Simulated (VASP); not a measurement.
# Rb2YbSn2 (I4/mmm) in VASP: further runs

Runs on Rb2YbSn2. Level: r2SCAN. Tasks: single point.

Everything below comes from runs of VASP 6.6.1. Logs are shortened: lines on timing, memory, paths and dates and some standing lists are left out, and cuts for length are marked.

### 1 The cell of the first run

The structure is tetragonal, space group I4/mmm (No. 139). The conventional cell has a = 5.239 Å, b = 5.239 Å, c = 11.994 Å, α = 90.00°, β = 90.00°, γ = 90.00°. Rb (site symmetry -4m2) has 4 Sn at 3.02 Å and 4 Rb at 3.70 Å and 4 Yb at 3.98 Å within 4.0 Å. Yb (site symmetry 4/mmm) has 8 Rb at 3.98 Å and 10 Sn at 4.00 to 4.50 Å within 5.2 Å. Within 3.9 Å of Sn (site symmetry 4mm) lie 1 Sn at 3.00 Å and 4 Rb at 3.02 Å.

### 2 Single point, r2SCAN

POSCAR reads:

```
Rb2YbSn2
1.0
    0.0000000000      5.2387320000      0.0000000000
    5.2387320000      0.0000000000      0.0000000000
    2.6193660000      2.6193660000     -5.9969750000
Rb Yb Sn
2 1 2
Direct
    0.7500000000      0.2500000000      0.5000000000
    0.2500000000      0.7500000000      0.5000000000
    0.0000000000      0.0000000000      0.0000000000
    0.3750000000      0.3750000000      0.2500000000
    0.6250000000      0.6250000000      0.7500000000
```

INCAR.step1 reads:

```
ALGO = Normal
EDIFF = 1E-4
ENCUT = 520
GGA = PE
ISMEAR = -1
LASPH = True
LCHARG = False
LREAL = False
LWAVE = True
NBANDS = 43
NELM = 80
PREC = Accurate
SIGMA = 0.1
```

INCAR.step2 reads:

```
ALGO = Normal
EDIFF = 1E-7
ENCUT = 520
ISIF = 2
ISMEAR = -1
ISTART = 1
LASPH = True
LCHARG = True
LELF = True
LMIXTAU = True
LREAL = False
LVHAR = True
LWAVE = False
METAGGA = R2SCAN
NBANDS = 43
NELM = 80
PREC = Accurate
SIGMA = 0.1
```

KPOINTS reads:

```
k-points
0
Gamma
  4 4 4
```

Potentials or basis: VASP PAW PBE potentials, release 64 (Rb_sv, Yb, Sn_d).

On the command line:

```sh
$ cat potpaw_PBE.64/Rb_sv/POTCAR potpaw_PBE.64/Yb/POTCAR potpaw_PBE.64/Sn_d/POTCAR > POTCAR
$ cp INCAR.step1 INCAR
$ mpirun -np 1 vasp_std > vasp.out
$ cp INCAR.step2 INCAR
$ mpirun -np 1 vasp_std > vasp.out
```

OUTCAR:

```text
EDIFF = 1E-7
   ENCUT = 520
   ISIF = 2
   ISMEAR = -1
   ISTART = 1
   LASPH = True
   LREAL = False
   METAGGA = R2SCAN
   NELM = 80
   PREC = Accurate

 ion  position               nearest neighbor table
   1  0.750  0.250  0.500-   4 3.02   4 3.02   5 3.02   5 3.02   2 3.70   2 3.70   2 3.70   2 3.70
                             3 3.98   3 3.98   3 3.98   3 3.98
   2  0.250  0.750  0.500-   4 3.02   4 3.02   5 3.02   5 3.02   1 3.70   1 3.70   1 3.70   1 3.70
                             3 3.98   3 3.98   3 3.98   3 3.98
   3  0.000  0.000  0.000-   1 3.98   2 3.98   1 3.98   2 3.98   1 3.98   2 3.98   1 3.98   2 3.98

   4  0.375  0.375  0.250-   5 3.00   2 3.02   1 3.02   2 3.02   1 3.02
   5  0.625  0.625  0.750-   4 3.00   1 3.02   1 3.02   2 3.02   2 3.02

  LATTYP: Found a body centered tetragonal cell.
 ALAT       =     5.2387320000
 C/A-ratio  =     2.2894757739

  Lattice vectors:

 A1 = (  -2.6193660000,   2.6193660000,   5.9969750000)
 A2 = (   2.6193660000,  -2.6193660000,   5.9969750000)
 A3 = (   2.6193660000,   2.6193660000,  -5.9969750000)

Analysis of symmetry for initial positions (statically):
=====================================================================
 Subroutine PRICEL returns:
 Original cell was already a primitive cell.

 Routine SETGRP: Setting up the symmetry group for a
 body centered tetragonal supercell.

 Subroutine GETGRP returns: Found 16 space group operations
 (whereof 16 operations were pure point group operations)
 out of a pool of 16 trial point group operations.

The static configuration has the point symmetry D_4h.

Analysis of symmetry for dynamics (positions and initial velocities):
=====================================================================
 Subroutine PRICEL returns:
 Original cell was already a primitive cell.

 Routine SETGRP: Setting up the symmetry group for a
 body centered tetragonal supercell.

 Subroutine GETGRP returns: Found 16 space group operations
 (whereof 16 operations were pure point group operations)
 out of a pool of 16 trial point group operations.

The dynamic configuration has the point symmetry D_4h.

 Subroutine INISYM returns: Found 16 space group operations
 (whereof 16 operations are pure point group operations),
 and found     1 'primitive' translations

----------------------------------------------------------------------------------------

                                     Primitive cell

  volume of cell :     164.5829

  direct lattice vectors                    reciprocal lattice vectors
     0.000000000  5.238732000  0.000000000     0.000000000  0.190885886  0.083375368
     5.238732000  0.000000000  0.000000000     0.190885886  0.000000000  0.083375368
     2.619366000  2.619366000 -5.996975000     0.000000000  0.000000000 -0.166750737

  length of vectors
     5.238732000  5.238732000  7.048820159     0.208299961  0.208299961  0.166750737

  position of ions in fractional coordinates (direct lattice)
     0.750000000  0.250000000  0.500000000
     0.250000000  0.750000000  0.500000000
     0.000000000  0.000000000  0.000000000
     0.375000000  0.375000000  0.250000000
     0.625000000  0.625000000  0.750000000

  ion indices of the primitive-cell ions
   primitive index   ion index
                 1           1
                 2           2
                 3           3
                 4           4
                 5           5

----------------------------------------------------------------------------------------

 KPOINTS: k-points

Automatic generation of k-mesh.
 Grid dimensions read from file:
 generate k-points for:    4    4    4

 Generating k-lattice:

  Cartesian coordinates                     Fractional coordinates (reciprocal lattice)
     0.000000000  0.047721472  0.020843842     0.250000000  0.000000000  0.000000000
     0.047721472  0.000000000  0.020843842     0.000000000  0.250000000  0.000000000
     0.000000000  0.000000000 -0.041687684     0.000000000  0.000000000  0.250000000

  Length of vectors
     0.052074990  0.052074990  0.041687684

  Shift w.r.t. Gamma in fractional coordinates (k-lattice)
     0.000000000  0.000000000  0.000000000

 Subroutine IBZKPT returns following result:
 ===========================================

 Found     13 irreducible k-points:

 Following reciprocal coordinates:
            Coordinates               Weight
  0.000000  0.000000  0.000000      1.000000
  0.250000  0.000000  0.000000      8.000000
  0.500000  0.000000  0.000000      4.000000
  0.250000  0.250000  0.000000      8.000000
  0.500000  0.250000  0.000000     16.000000
 -0.250000  0.250000  0.000000      4.000000
  0.500000  0.500000  0.000000      2.000000
  0.000000  0.000000  0.250000      2.000000
  0.500000  0.000000  0.250000      4.000000
 -0.250000  0.000000  0.250000      8.000000
  0.500000  0.500000  0.250000      2.000000
 -0.250000 -0.250000  0.250000      4.000000
  0.000000  0.000000  0.500000      1.000000
   k-points           NKPTS =     13   k-points in BZ     NKDIM =     13   number of bands    NBANDS=     43
   number of dos      NEDOS =    301   number of ions     NIONS =      5
   total plane-waves  NPLWV =  86400
   dimension x,y,z NGX =    40 NGY =   40 NGZ =   54
   dimension x,y,z NGXF=    80 NGYF=   80 NGZF=  108
   ions per type =               2   1   2
   NGX,Y,Z   is equivalent  to a cutoff of  12.69, 12.69, 12.74 a.u.
   NGXF,Y,Z  is equivalent  to a cutoff of  25.39, 25.39, 25.47 a.u.
 SYSTEM =  unknown system
   PREC   = accura    normal or accurate (medium, high low for compatibility)
   ISTART =      1    job   : 0-new  1-cont  2-samecut
   ICHARG =      0    charge: 1-file 2-atom 10-const
   ISPIN  =      1    spin polarized calculation?
   LNONCOLLINEAR =      F non collinear calculations
   LSORBIT =      F    spin-orbit coupling
   LASPH  =      T    aspherical Exc in radial PAW
   ENCUT  =  520.0 eV  38.22 Ry    6.18 a.u.   9.74  9.74 13.11*2*pi/ulx,y,z
   NELM   =     80;   NELMIN=  2; NELMDL=  0     # of ELM steps
   EDIFF  = 0.1E-06   stopping-criterion for ELM
   LREAL  =      F    real-space projection
   EDIFFG = 0.1E-05   stopping-criterion for IOM
   NSW    =      0    number of steps for IOM
   IBRION =     -1    ionic relax: 0-MD 1-quasi-New 2-CG
   NFREE  =      0    steps in history (QN), initial steepest desc. (CG)
   ISIF   =      2    stress and relaxation
   ISYM   =      2    0-nonsym 1-usesym 2-fastsym
   POTIM  = 0.5000    time-step for ionic-motion
   TEBEG  =    0.0;   TEEND  =   0.0 temperature during run
   PSTRESS=    0.0 pullay stress
   NELECT =      70.0000    total number of electrons
   NUPDOWN=      -1.0000    fix difference up-down
   EMIN   =  10.00;   EMAX   =-10.00  energy-range for DOS
   EFERMI =   0.00;   METHOD = LEGACY
   ISMEAR =    -1;   SIGMA  =   0.10  broadening in eV -4-tet -1-fermi 0-gaus
   EFERMI_NEDOS =   21; number of points for ismear=-14 and -15
   IALGO  =     38    algorithm
   IMIX   =      4    mixing-type and parameters
     AMIX     =   0.40;   BMIX     =  1.00
     AMIX_MAG =   1.60;   BMIX_MAG =  1.00
  volume/ion in A,a.u.               =      32.92       222.13
  Fermi-wavevector in a.u.,A,eV,Ry     =   1.231155  2.326545 20.622922  1.515742
  Thomas-Fermi vector in A             =   2.365975
   LORBIT       =      0    0 simple, 1 ext, 2 COOP (PROOUT), +10 PAW based schemes
   METAGGA = R2SCAN    functional components
   LHFCALC =     F    Hartree Fock is set to
   AEXX    =    0.0000 exact exchange contribution
   IVDW    =     0    specifies the selected vdW correction
   LEPSILON=     F    determine dielectric tensor
   LRPA    =     F    only Hartree local field effects (RPA)
 non-spin polarized calculation
  energy-cutoff  :      520.00
  volume of cell :      164.58
 maximum number of plane-waves:      4452
 NGX is ok and might be reduce to    40
   NGX = 19   NGY = 19   NGZ = 27

 number of electron      70.0000002 magnetization

 Free energy of the ion-electron system (eV)
  ---------------------------------------------------
  ext. energy  EPLUGINS =         0.00000000
  ---------------------------------------------------
  free energy    TOTEN  =      -109.17749855 eV

  energy without entropy =     -109.01723055  energy(sigma->0) =     -109.09736455

 E-fermi :   3.9261     XC(G=0):  -9.6594

 val. band max:        3.8570998220   @ k =   0.2500   0.2500   0.0000
 cond. band min:       4.0218968193   @ k =   0.2500   0.2500   0.0000
 fundamental gap:      0.1647969972
 Fermi energy:         3.9260786593

 k-point     1 :       0.0000    0.0000    0.0000
  band No.  band energies     occupation
      1     -49.9929      2.00000
      2     -24.9270      2.00000
      3     -24.7731      2.00000
      4     -21.8676      2.00000
      5     -21.7406      2.00000
      6     -21.7406      2.00000
[... 35 lines left out ...]
     42       7.3383      0.00000
     43       7.3383      0.00000

 k-point     2 :       0.2500    0.0000    0.0000
  band No.  band energies     occupation
      1     -49.9929      2.00000
      2     -24.9040      2.00000
      3     -24.7950      2.00000
      4     -21.8672      2.00000
      5     -21.7420      2.00000
      6     -21.7406      2.00000
[... 35 lines left out ...]
     42       6.9395      0.00000
     43       7.3495      0.00000

 k-point     3 :       0.5000    0.0000    0.0000
  band No.  band energies     occupation
      1     -49.9929      2.00000
      2     -24.8491      2.00000
      3     -24.8488      2.00000
      4     -21.8669      2.00000
      5     -21.7433      2.00000
      6     -21.7405      2.00000
[... 413 lines left out ...]
      6     -21.7417      2.00000
[... 35 lines left out ...]
     42       7.4927      0.00000
     43       7.6024      0.00000

 k-point    13 :       0.0000    0.0000    0.5000
  band No.  band energies     occupation
      1     -49.9929      2.00000
      2     -24.9275      2.00000
      3     -24.7732      2.00000
      4     -21.8660      2.00000
      5     -21.7407      2.00000
      6     -21.7407      2.00000
[... 35 lines left out ...]
     42       6.7211      0.00000
     43       7.1620      0.00000

------------------------ aborting loop because EDIFF is reached ----------------------------------------

  FORCE on cell =-STRESS in cart. coord.  units (eV):
  Direction    XX          YY          ZZ          XY          YZ          ZX
  --------------------------------------------------------------------------------------
  -------------------------------------------------------------------------------------
  Total       11.5968423     11.5968423      8.0947377      0.0000000     -0.0000000      0.0000000
  in kB      112.8926671    112.8926671     78.8004617      0.0000000     -0.0000000      0.0000000
  external PRESSURE =     101.5285986 kB  Pullay stress =       0.0000000 kB

 VOLUME and BASIS-vectors are now :
 -----------------------------------------------------------------------------
  energy-cutoff  :      520.00
  volume of cell :      164.58
      direct lattice vectors                 reciprocal lattice vectors
     0.000000000  5.238732000  0.000000000     0.000000000  0.190885886  0.083375368
     5.238732000  0.000000000  0.000000000     0.190885886  0.000000000  0.083375368
     2.619366000  2.619366000 -5.996975000     0.000000000  0.000000000 -0.166750737

 POSITION                                       TOTAL-FORCE (eV/Angst)
 -----------------------------------------------------------------------------------
      2.61937      5.23873     -2.99849        -0.000000     -0.000000     -0.000000
      5.23873      2.61937     -2.99849         0.000000      0.000000     -0.000000
      0.00000      0.00000      0.00000        -0.000000     -0.000000     -0.000000
      2.61937      2.61937     -1.49924        -0.000000     -0.000000      3.931848
      5.23873      5.23873     -4.49773        -0.000000     -0.000000     -3.931848
 -----------------------------------------------------------------------------------
    total drift:                               -0.000000      0.000000     -0.000000

  FREE ENERGIE OF THE ION-ELECTRON SYSTEM (eV)
  ---------------------------------------------------
  free  energy   TOTEN  =      -109.1774985473 eV

  energy  without entropy=     -109.0172305512  energy(sigma->0) =     -109.09736455
```

Wall time 26 min (1 thread of AMD EPYC 9R14 (Zen 4), shared host); peak memory 0.35 GiB.

What came out:

| Property | Result |
| --- | --- |
| Free energy | -109.1775 eV |
| Pressure | 10.2 GPa |
| Largest force | 3.932 eV/Å |
| Band gap on the k mesh | zero (band 35 reaches 4.08 eV, above the bottom of band 36 at 3.49 eV) |

Forces in eV/Å, atoms in the order of the input:
```
Rb   0.000  0.000  0.000
Rb   0.000  0.000  0.000
Yb   0.000  0.000  0.000
Sn   0.000  0.000  3.932
Sn   0.000  0.000 -3.932
```

Stress tensor (GPa, compression positive):
```
11.29  0.00  0.00
 0.00 11.29  0.00
 0.00  0.00  7.88
```

Levels at points of the mesh, in eV from the Fermi level:
| k point | band 31 | band 32 | band 33 | band 34 | band 35 | band 36 | band 37 | band 38 | band 39 | band 40 |
| --- | --- | --- | --- | --- | --- | --- | --- | --- | --- | --- |
| (0.00, 0.00, 0.00) | -0.54 | -0.52 | -0.45 | -0.45 | -0.11 | 0.17 | 0.89 | 0.89 | 1.71 | 1.96 |
| (0.50, 0.00, 0.00) | -0.55 | -0.54 | -0.50 | -0.49 | -0.18 | 0.40 | 0.70 | 2.06 | 2.29 | 2.99 |
| (0.50, 0.50, 0.00) | -0.54 | -0.54 | -0.52 | -0.50 | -0.50 | -0.44 | 0.56 | 1.25 | 2.72 | 2.97 |
| (0.00, 0.00, 0.50) | -0.54 | -0.53 | -0.35 | -0.35 | -0.29 | -0.29 | 1.05 | 1.17 | 1.19 | 2.42 |

Caveat: the PAW data sets were made with another functional, which shifts forces and pressure a little; spin-orbit coupling is left out, which moves the levels of the heavy elements; without U or exact exchange the f levels are misplaced, which can close gaps and shift moments and volumes. Spin polarisation is off, so any magnetic state and its effect on volume and gap are missing.

### 3 Single point, r2SCAN

POSCAR is that of step 2.

INCAR.step1 reads:

```
SYSTEM = Rb2YbSn2
ALGO = Normal ; EDIFF = 1E-4
ENCUT = 520 ; GGA = PE
ISMEAR = -1 ; LASPH = .True.
LCHARG = .False. ; LREAL = .False.
LWAVE = .True. ; NBANDS = 43
NELM = 60 ; PREC = Accurate
SIGMA = 0.1
```

INCAR.step2 reads:

```
SYSTEM = Rb2YbSn2
ALGO = Normal ; EDIFF = 1E-6
ENCUT = 520 ; ISIF = 2
ISMEAR = -1 ; ISTART = 1
LASPH = .True. ; LCHARG = .False.
LMIXTAU = .True. ; LREAL = .False.
LWAVE = .False. ; METAGGA = R2SCAN
NBANDS = 43 ; NELM = 60
PREC = Accurate ; SIGMA = 0.1
```

KPOINTS reads:

```
k-points
0
Gamma
  4 4 4
  0 0 0
```

Potentials or basis: VASP PAW PBE potentials, release 64 (Rb_sv, Yb, Sn_d).

On the command line:

```sh
$ cat potpaw_PBE.64/Rb_sv/POTCAR potpaw_PBE.64/Yb/POTCAR potpaw_PBE.64/Sn_d/POTCAR > POTCAR
$ cp INCAR.step1 INCAR
$ mpirun -np 1 vasp_std > vasp.out
$ cp INCAR.step2 INCAR
$ mpirun -np 1 vasp_std > vasp.out
```

It took 24 min on 1 thread of AMD EPYC 9R14 (Zen 4), shared host; peak memory 0.34 GiB.

It converged, with:

```
Free energy            : -109.1775 eV
Pressure               : 9.7 GPa
Largest force          : 3.932 eV/Å
Band gap on the k mesh : zero (band 35 reaches 4.08 eV, above the bottom of band 36 at 3.49 eV)
```

Forces on the atoms (eV/Å):
```
Rb   0.000  0.000  0.000
Rb   0.000  0.000  0.000
Yb   0.000  0.000  0.000
Sn   0.000  0.000  3.932
Sn   0.000  0.000 -3.932
```

Stress tensor (GPa, compression positive):
```
10.85  0.00  0.00
 0.00 10.85  0.00
 0.00  0.00  7.45
```

Levels at points of the mesh, in eV from the Fermi level:
```csv
k point,band 31,band 32,band 33,band 34,band 35,band 36,band 37,band 38,band 39,band 40
"(0.00, 0.00, 0.00)",-0.54,-0.53,-0.46,-0.46,-0.11,0.17,0.89,0.89,1.71,1.96
"(0.50, 0.00, 0.00)",-0.55,-0.54,-0.50,-0.50,-0.18,0.40,0.70,2.06,2.29,2.99
"(0.50, 0.50, 0.00)",-0.54,-0.54,-0.52,-0.50,-0.50,-0.44,0.56,1.25,2.72,2.97
"(0.00, 0.00, 0.50)",-0.54,-0.53,-0.35,-0.35,-0.29,-0.29,1.05,1.17,1.19,2.42
```

Caveat: the PAW data sets were made with another functional, which shifts forces and pressure a little; spin-orbit coupling is left out, which moves the levels of the heavy elements; without U or exact exchange the f levels are misplaced, which can close gaps and shift moments and volumes. Spin polarisation is off, so any magnetic state and its effect on volume and gap are missing.
